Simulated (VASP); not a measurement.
# Zn2Se (F-43m) in VASP: a series of runs

Runs on Zn2Se. Level: PBE. Tasks: single point, relaxation of cell and atoms.

All numbers are computed with VASP 6.6.1; they aren't measurements. Logs are shortened: lines on timing, memory, paths and dates and some standing lists are left out, and cuts for length are marked.

**1. The cell of the first run**

Symmetry: F-43m, No. 216, cubic system. Conventional cell: a = 6.289 Å, b = 6.289 Å, c = 6.289 Å, α = 90.00°, β = 90.00°, γ = 90.00°. Within 3.6 Å of Zn (site symmetry -43m) lie 4 Zn at 2.72 Å and 4 Se at 2.72 Å. Within 3.6 Å of Zn (site symmetry -43m) lie 4 Zn at 2.72 Å and 6 Se at 3.14 Å. Se (site symmetry -43m) has 10 Zn at 2.72 to 3.14 Å within 3.6 Å.

**2. Single point, PBE**

INCAR reads:

```
PREC = Accurate
ENCUT = 520
EDIFF = 1E-6
ISMEAR = 0
SIGMA = 0.02
LREAL = False
LASPH = True
NELM = 60
ALGO = Normal
ISIF = 2
LWAVE = False
LCHARG = True
GGA = PE
LELF = True
LVHAR = True
NBANDS = 22
```

KPOINTS reads:

```
regular mesh
0
Gamma
  8 8 8
```

POSCAR reads:

```
Zn2Se
1.0
    0.0000000000      3.1446934069      3.1446934069
    3.1446934069      0.0000000000      3.1446934069
    3.1446934069      3.1446934069      0.0000000000
Zn Se
2 1
Direct
    0.7500000000      0.7500000000      0.7500000000
    0.5000000000      0.5000000000      0.5000000000
    0.0000000000      0.0000000000      0.0000000000
```

Potentials or basis: VASP PAW PBE potentials, release 64 (Zn, Se).

Launch:

```
cat potpaw_PBE.64/Zn/POTCAR potpaw_PBE.64/Se/POTCAR > POTCAR
mpirun -np 1 vasp_std > vasp.out
```

OUTCAR:

```text
PREC = Accurate
   ENCUT = 520
   EDIFF = 1E-6
   ISMEAR = 0
   LREAL = False
   LASPH = True
   NELM = 60
   ISIF = 2
   GGA = PE

 ion  position               nearest neighbor table
   1  0.750  0.750  0.750-   2 2.72   2 2.72   2 2.72   2 2.72   3 2.72   3 2.72   3 2.72   3 2.72

   2  0.500  0.500  0.500-   1 2.72   1 2.72   1 2.72   1 2.72
   3  0.000  0.000  0.000-   1 2.72   1 2.72   1 2.72   1 2.72

  LATTYP: Found a face centered cubic cell.
 ALAT       =     6.2893868138

  Lattice vectors:

 A1 = (   0.0000000000,   3.1446934069,   3.1446934069)
 A2 = (   3.1446934069,   0.0000000000,   3.1446934069)
 A3 = (   3.1446934069,   3.1446934069,   0.0000000000)

Analysis of symmetry for initial positions (statically):
=====================================================================
 Subroutine PRICEL returns:
 Original cell was already a primitive cell.

 Routine SETGRP: Setting up the symmetry group for a
 face centered cubic supercell.

 Subroutine GETGRP returns: Found 24 space group operations
 (whereof 24 operations were pure point group operations)
 out of a pool of 48 trial point group operations.

The static configuration has the point symmetry T_d .

Analysis of symmetry for dynamics (positions and initial velocities):
=====================================================================
 Subroutine PRICEL returns:
 Original cell was already a primitive cell.

 Routine SETGRP: Setting up the symmetry group for a
 face centered cubic supercell.

 Subroutine GETGRP returns: Found 24 space group operations
 (whereof 24 operations were pure point group operations)
 out of a pool of 48 trial point group operations.

The dynamic configuration has the point symmetry T_d .

 Subroutine INISYM returns: Found 24 space group operations
 (whereof 24 operations are pure point group operations),
 and found     1 'primitive' translations

----------------------------------------------------------------------------------------

                                     Primitive cell

  volume of cell :      62.1964

  direct lattice vectors                    reciprocal lattice vectors
     0.000000000  3.144693407  3.144693407    -0.158998012  0.158998012  0.158998012
     3.144693407  0.000000000  3.144693407     0.158998012 -0.158998012  0.158998012
     3.144693407  3.144693407  0.000000000     0.158998012  0.158998012 -0.158998012

  length of vectors
     4.447268066  4.447268066  4.447268066     0.275392635  0.275392635  0.275392635

  position of ions in fractional coordinates (direct lattice)
     0.750000000  0.750000000  0.750000000
     0.500000000  0.500000000  0.500000000
     0.000000000  0.000000000  0.000000000

  ion indices of the primitive-cell ions
   primitive index   ion index
                 1           1
                 2           2
                 3           3

----------------------------------------------------------------------------------------

 KPOINTS: regular mesh

Automatic generation of k-mesh.
 Grid dimensions read from file:
 generate k-points for:    8    8    8

 Generating k-lattice:

  Cartesian coordinates                     Fractional coordinates (reciprocal lattice)
    -0.019874751  0.019874751  0.019874751     0.125000000  0.000000000  0.000000000
     0.019874751 -0.019874751  0.019874751     0.000000000  0.125000000  0.000000000
     0.019874751  0.019874751 -0.019874751     0.000000000  0.000000000  0.125000000

  Length of vectors
     0.034424079  0.034424079  0.034424079

  Shift w.r.t. Gamma in fractional coordinates (k-lattice)
     0.000000000  0.000000000  0.000000000

 Subroutine IBZKPT returns following result:
 ===========================================

 Found     29 irreducible k-points:

 Following reciprocal coordinates:
            Coordinates               Weight
  0.000000  0.000000  0.000000      1.000000
  0.125000  0.000000  0.000000      8.000000
  0.250000  0.000000  0.000000      8.000000
  0.375000  0.000000  0.000000      8.000000
  0.500000  0.000000  0.000000      4.000000
  0.125000  0.125000  0.000000      6.000000
[... 16 lines left out ...]
  0.500000  0.250000  0.125000     48.000000
 -0.375000  0.250000  0.125000     24.000000
 [... further k-points ...]
   k-points           NKPTS =     29   k-points in BZ     NKDIM =     29   number of bands    NBANDS=     22
   number of dos      NEDOS =    301   number of ions     NIONS =      3
   total plane-waves  NPLWV =  46656
   dimension x,y,z NGX =    36 NGY =   36 NGZ =   36
   dimension x,y,z NGXF=    72 NGYF=   72 NGZF=   72
   ions per type =               2   1
   NGX,Y,Z   is equivalent  to a cutoff of  13.46, 13.46, 13.46 a.u.
   NGXF,Y,Z  is equivalent  to a cutoff of  26.91, 26.91, 26.91 a.u.
 SYSTEM =  unknown system
   PREC   = accura    normal or accurate (medium, high low for compatibility)
   ISTART =      0    job   : 0-new  1-cont  2-samecut
   ICHARG =      2    charge: 1-file 2-atom 10-const
   ISPIN  =      1    spin polarized calculation?
   LNONCOLLINEAR =      F non collinear calculations
   LSORBIT =      F    spin-orbit coupling
   LASPH  =      T    aspherical Exc in radial PAW
   ENCUT  =  520.0 eV  38.22 Ry    6.18 a.u.   8.27  8.27  8.27*2*pi/ulx,y,z
   NELM   =     60;   NELMIN=  2; NELMDL= -5     # of ELM steps
   EDIFF  = 0.1E-05   stopping-criterion for ELM
   LREAL  =      F    real-space projection
   EDIFFG = 0.1E-04   stopping-criterion for IOM
   NSW    =      0    number of steps for IOM
   IBRION =     -1    ionic relax: 0-MD 1-quasi-New 2-CG
   NFREE  =      0    steps in history (QN), initial steepest desc. (CG)
   ISIF   =      2    stress and relaxation
   ISYM   =      2    0-nonsym 1-usesym 2-fastsym
   POTIM  = 0.5000    time-step for ionic-motion
   TEBEG  =    0.0;   TEEND  =   0.0 temperature during run
   PSTRESS=    0.0 pullay stress
   NELECT =      30.0000    total number of electrons
   NUPDOWN=      -1.0000    fix difference up-down
   EMIN   =  10.00;   EMAX   =-10.00  energy-range for DOS
   EFERMI =   0.00;   METHOD = LEGACY
   ISMEAR =     0;   SIGMA  =   0.02  broadening in eV -4-tet -1-fermi 0-gaus
   EFERMI_NEDOS =   21; number of points for ismear=-14 and -15
   IALGO  =     38    algorithm
   IMIX   =      4    mixing-type and parameters
     AMIX     =   0.40;   BMIX     =  1.00
     AMIX_MAG =   1.60;   BMIX_MAG =  1.00
  volume/ion in A,a.u.               =      20.73       139.91
  Fermi-wavevector in a.u.,A,eV,Ry     =   1.283887  2.426195 22.427393  1.648367
  Thomas-Fermi vector in A             =   2.416114
   LORBIT       =      0    0 simple, 1 ext, 2 COOP (PROOUT), +10 PAW based schemes
   GGA     = PE    functional components
   LHFCALC =     F    Hartree Fock is set to
   AEXX    =    0.0000 exact exchange contribution
   IVDW    =     0    specifies the selected vdW correction
   LEPSILON=     F    determine dielectric tensor
   LRPA    =     F    only Hartree local field effects (RPA)
 non-spin polarized calculation
 Gauss-broadening in eV      SIGMA  =   0.02
  energy-cutoff  :      520.00
  volume of cell :       62.20
 maximum number of plane-waves:      1700
 NGX is ok and might be reduce to    36
   NGX = 17   NGY = 17   NGZ = 17

 number of electron      29.9999976 magnetization

 Free energy of the ion-electron system (eV)
  ---------------------------------------------------
  ext. energy  EPLUGINS =         0.00000000
  ---------------------------------------------------
  free energy    TOTEN  =        -5.68254085 eV

  energy without entropy =       -5.68254085  energy(sigma->0) =       -5.68254085

 E-fermi :   2.7567     XC(G=0):  -9.9519

 val. band max:        2.6074105039   @ k =  -0.2500   0.2500   0.0000
 cond. band min:       3.1833554180   @ k =  -0.3750   0.2500   0.1250
 fundamental gap:      0.5759449141
 Fermi energy:         2.7566528744

 k-point     1 :       0.0000    0.0000    0.0000
  band No.  band energies     occupation
      1     -11.2693      2.00000
      2      -4.9457      2.00000
      3      -4.9457      2.00000
      4      -4.9457      2.00000
      5      -4.7868      2.00000
      6      -4.7868      2.00000
[... 14 lines left out ...]
     21       8.5436      0.00000
     22       8.5436      0.00000

 k-point     2 :       0.1250    0.0000    0.0000
  band No.  band energies     occupation
      1     -11.1992      2.00000
      2      -4.9540      2.00000
      3      -4.9515      2.00000
      4      -4.9515      2.00000
      5      -4.7713      2.00000
      6      -4.7713      2.00000
[... 14 lines left out ...]
     21       8.2706      0.00000
     22       8.9519      0.00000

 k-point     3 :       0.2500    0.0000    0.0000
  band No.  band energies     occupation
      1     -11.0195      2.00000
      2      -4.9575      2.00000
      3      -4.9545      2.00000
      4      -4.9545      2.00000
      5      -4.7488      2.00000
      6      -4.7488      2.00000
[... 14 lines left out ...]
     21       8.6070      0.00000
     22      11.1728      0.00000

 k-point     4 :       0.3750    0.0000    0.0000
  band No.  band energies     occupation
      1     -10.8218      2.00000
      2      -4.9452      2.00000
      3      -4.9452      2.00000
      4      -4.9044      2.00000
      5      -4.7453      2.00000
      6      -4.7453      2.00000
[... 14 lines left out ...]
     21       9.7641      0.00000
     22      12.4637      0.00000

 k-point     5 :       0.5000    0.0000    0.0000
  band No.  band energies     occupation
      1     -10.7336      2.00000
      2      -4.9373      2.00000
      3      -4.9373      2.00000
      4      -4.7722      2.00000
      5      -4.7501      2.00000
      6      -4.7501      2.00000
[... 14 lines left out ...]
     21      10.8292      0.00000
     22      11.4682      0.00000

 k-point     6 :       0.1250    0.1250    0.0000
  band No.  band energies     occupation
      1     -11.1766      2.00000
      2      -5.0021      2.00000
      3      -4.9294      2.00000
      4      -4.9294      2.00000
      5      -4.7690      2.00000
      6      -4.7660      2.00000
[... 14 lines left out ...]
     21       9.2228      0.00000
     22       9.2228      0.00000

 k-point     7 :       0.2500    0.1250    0.0000
  band No.  band energies     occupation
      1     -11.0351      2.00000
      2      -5.0315      2.00000
      3      -4.9196      2.00000
      4      -4.9189      2.00000
      5      -4.7485      2.00000
      6      -4.7472      2.00000
[... 324 lines left out ...]
      6      -4.6671      2.00000
[... 14 lines left out ...]
     21      11.3407      0.00000
     22      13.0198      0.00000

 k-point    21 :       0.5000    0.5000    0.0000
  band No.  band energies     occupation
      1     -10.6093      2.00000
      2      -4.8567      2.00000
      3      -4.8523      2.00000
      4      -4.8523      2.00000
      5      -4.7660      2.00000
      6      -4.6465      2.00000
[... 14 lines left out ...]
     21      12.5397      0.00000
     22      12.5398      0.00000

 k-point    22 :       0.3750    0.2500    0.1250
  band No.  band energies     occupation
      1     -10.8890      2.00000
      2      -5.0379      2.00000
      3      -4.9175      2.00000
      4      -4.8857      2.00000
      5      -4.7448      2.00000
      6      -4.7246      2.00000
[... 14 lines left out ...]
     21      10.3131      0.00000
     22      11.5701      0.00000

 k-point    23 :       0.5000    0.2500    0.1250
  band No.  band energies     occupation
      1     -10.7329      2.00000
      2      -4.9785      2.00000
      3      -4.9013      2.00000
      4      -4.8509      2.00000
      5      -4.7465      2.00000
      6      -4.7115      2.00000
[... 14 lines left out ...]
     21      10.9528      0.00000
     22      11.7648      0.00000

 k-point    24 :      -0.3750    0.2500    0.1250
  band No.  band energies     occupation
      1     -10.6649      2.00000
      2      -4.9278      2.00000
      3      -4.9156      2.00000
      4      -4.7782      2.00000
      5      -4.7446      2.00000
      6      -4.7087      2.00000
[... 14 lines left out ...]
     21      11.2882      0.00000
     22      11.7149      0.00000

 [... further k-points ...]
[... 5 lines left out ...]
  --------------------------------------------------------------------------------------
  -------------------------------------------------------------------------------------
  Total        0.0624939      0.0624939      0.0624939      0.0000000      0.0000000     -0.0000000
  in kB        1.6098431      1.6098431      1.6098431      0.0000000      0.0000000     -0.0000000
  external PRESSURE =       1.6098431 kB  Pullay stress =       0.0000000 kB

 VOLUME and BASIS-vectors are now :
 -----------------------------------------------------------------------------
  energy-cutoff  :      520.00
  volume of cell :       62.20
      direct lattice vectors                 reciprocal lattice vectors
     0.000000000  3.144693407  3.144693407    -0.158998012  0.158998012  0.158998012
     3.144693407  0.000000000  3.144693407     0.158998012 -0.158998012  0.158998012
     3.144693407  3.144693407  0.000000000     0.158998012  0.158998012 -0.158998012

 POSITION                                       TOTAL-FORCE (eV/Angst)
 -----------------------------------------------------------------------------------
      4.71704      4.71704      4.71704        -0.000000     -0.000000     -0.000000
      3.14469      3.14469      3.14469        -0.000000     -0.000000      0.000000
      0.00000      0.00000      0.00000         0.000000      0.000000      0.000000
 -----------------------------------------------------------------------------------
    total drift:                               -0.000000     -0.000000     -0.000000

  FREE ENERGIE OF THE ION-ELECTRON SYSTEM (eV)
  ---------------------------------------------------
  free  energy   TOTEN  =        -5.6825408482 eV

  energy  without entropy=       -5.6825408482  energy(sigma->0) =       -5.68254085
```

Wall time 25 s (1 thread of Intel Xeon 6975P-C (Granite Rapids), shared host); peak memory 0.22 GiB.

Results:

```
Free energy            : -5.6825 eV
Pressure               : 0.2 GPa
Band gap on the k mesh : 0.58 eV, indirect (least direct gap 0.59 eV)
```

Levels at points of the mesh, in eV from the valence-band top:
| k point | band 11 | band 12 | band 13 | band 14 | band 15 | band 16 | band 17 | band 18 | band 19 | band 20 |
| --- | --- | --- | --- | --- | --- | --- | --- | --- | --- | --- |
| (0.00, 0.00, 0.00) | -6.70 | -4.11 | -2.07 | -2.07 | -2.07 | 3.03 | 3.03 | 3.03 | 4.42 | 5.94 |
| (0.50, 0.00, 0.00) | -6.70 | -6.24 | -2.38 | -2.38 | -1.33 | 1.48 | 2.04 | 2.04 | 6.12 | 8.22 |
| (0.50, 0.50, 0.00) | -6.70 | -5.81 | -3.79 | -3.79 | -2.93 | 1.04 | 5.23 | 5.23 | 5.41 | 8.62 |

A k mesh can miss the band edges. PBE gaps usually lie below the measured ones, often by a third to a half.

**3. Single point, PBE**

INCAR reads:

```
PREC     = Accurate       # precision mode
ENCUT    = 520            # plane-wave cutoff, eV
EDIFF    = 1E-6           # SCF threshold, eV
ISMEAR   = 0              # smearing method
SIGMA    = 0.02           # smearing width, eV
LREAL    = False          # projectors in reciprocal space
LASPH    = True           # aspherical terms in the spheres
NELM     = 100            # most SCF steps
ALGO     = Normal         # electronic algorithm
ISIF     = 2              # what is computed and relaxed
LWAVE    = False          # write WAVECAR
LCHARG   = True           # write CHGCAR
GGA      = PE             # functional
LELF     = True           # ELF
LVHAR    = True         
NBANDS   = 22             # bands
```

KPOINTS reads:

```
regular mesh
0
Gamma
  10 10 10
```

POSCAR is that of step 2.

Potentials or basis: VASP PAW PBE potentials, release 64 (Zn, Se).

Launch:

```
cat potpaw_PBE.64/Zn/POTCAR potpaw_PBE.64/Se/POTCAR > POTCAR
mpirun -np 1 vasp_std > vasp.out
```

Run time: 37 s. Hardware: 1 thread of Intel Xeon 6975P-C (Granite Rapids), shared host; peak memory 0.23 GiB.

The run converged. Its results:

```yaml
Free_energy: -5.6821 eV
Pressure: 0.2 GPa
Band_gap_on_the_k_mesh: 0.43 eV, indirect (least direct gap 0.47 eV)
```

Levels at points of the mesh, in eV from the valence-band top:
| k point | band 13 | band 14 | band 15 | band 16 | band 17 | band 18 |
| --- | --- | --- | --- | --- | --- | --- |
| (0.00, 0.00, 0.00) | -2.13 | -2.13 | -2.13 | 2.97 | 2.97 | 2.97 |
| (0.50, 0.00, 0.00) | -2.43 | -2.43 | -1.38 | 1.43 | 1.99 | 1.99 |
| (0.50, 0.50, 0.00) | -3.84 | -3.84 | -2.98 | 0.98 | 5.18 | 5.18 |

A k mesh can miss the band edges. Expect the measured gap to be larger: semilocal functionals such as PBE lack the derivative discontinuity.

**4. Relaxation of cell and atoms, PBE**

This run uses another cell than the first one, of 20.63 Å³/atom, 0.995 times its volume.

INCAR reads:

```
SYSTEM = Zn2Se
ALGO = Normal
EDIFF = 1E-7
EDIFFG = -0.01
ENCUT = 600
GGA = PE
IBRION = 2
ISIF = 3
ISMEAR = 0
LASPH = .TRUE.
LCHARG = .FALSE.
LREAL = .FALSE.
LWAVE = .FALSE.
NELM = 100
NSW = 80
PREC = Accurate
SIGMA = 0.02
```

KPOINTS reads:

```
k-points
0
G
  8 8 8
  0 0 0
```

POSCAR reads:

```
Zn2Se
1.0
    0.0000000000      3.1393806403      3.1393806403
    3.1393806403      0.0000000000      3.1393806403
    3.1393806403      3.1393806403      0.0000000000
Zn Se
2 1
Direct
    0.7500000000      0.7500000000      0.7500000000
    0.5000000000      0.5000000000      0.5000000000
    0.0000000000      0.0000000000      0.0000000000
```

Launch:

```
cat potpaw_PBE.64/Zn/POTCAR potpaw_PBE.64/Se/POTCAR > POTCAR
mpirun -np 1 vasp_std > vasp.out
```

It took 36 s on 1 thread of Intel Xeon 6975P-C (Granite Rapids), shared host; peak memory 0.23 GiB.

It converged, with:

- Free energy: -5.6821 eV
- Relaxed volume: 20.78 Å³/atom
- Relaxed cell: a = 4.451 Å, b = 4.451 Å, c = 4.451 Å, α = 60.00°, β = 60.00°, γ = 60.00°
- Space group after relaxing (to 0.05 Å): F-43m (No. 216)
- Energy gained by relaxing: 0.2 meV/atom
- Ionic steps: 2
- Pressure after relaxing: 0.0 GPa
- Band gap on the k mesh: 0.58 eV, indirect (least direct gap 0.58 eV)

The path:
```tsv
step	energy change (eV)	largest force (eV/Å)	pressure (GPa)	volume (Å³)
1	0.0000	0.0000	0.41	61.88
2	-0.0005	0.0000	-0.04	62.35
```

Final structure:
```
CELL_PARAMETERS angstrom
0.00000 3.14728 3.14728
3.14728 0.00000 3.14728
3.14728 3.14728 0.00000
ATOMIC_POSITIONS crystal
Zn 0.75000 0.75000 0.75000
Zn 0.50000 0.50000 0.50000
Se 0.00000 0.00000 0.00000
```

Levels at points of the mesh, in eV from the valence-band top:
| k point | band 13 | band 14 | band 15 | band 16 | band 17 | band 18 |
| --- | --- | --- | --- | --- | --- | --- |
| (0.00, 0.00, 0.00) | -2.07 | -2.07 | -2.07 | 3.03 | 3.03 | 3.03 |
| (0.50, 0.00, 0.00) | -2.38 | -2.38 | -1.33 | 1.47 | 2.05 | 2.05 |
| (0.50, 0.50, 0.00) | -3.78 | -3.78 | -2.92 | 1.04 | 5.22 | 5.22 |

A k mesh can miss the band edges. Zero-point motion and thermal expansion aren't in these numbers.

**5. Summary**

| task | cell | k mesh | cutoff (eV) | gap on the mesh (eV) | pressure (GPa) |
| --- | --- | --- | --- | --- | --- |
| single point | a = 4.447 Å, angles 60.0°, 3 atoms | 8 × 8 × 8 | 520 | 0.58 | 0.2 |
| single point | a = 4.447 Å, angles 60.0°, 3 atoms | 10 × 10 × 10 | 520 | 0.43 | 0.2 |
| relaxation of cell and atoms | relaxed from a = 4.440 Å, angles 60.0°, 3 atoms | 8 × 8 × 8 | 600 | 0.58 | 0.0 |

Alike in all rows: level PBE; potentials or basis VASP PAW PBE potentials, release 64 (Zn, Se); no spin polarisation; smearing gaussian 0.02 eV.

Absolute energies hang on the potentials; compare differences alone.
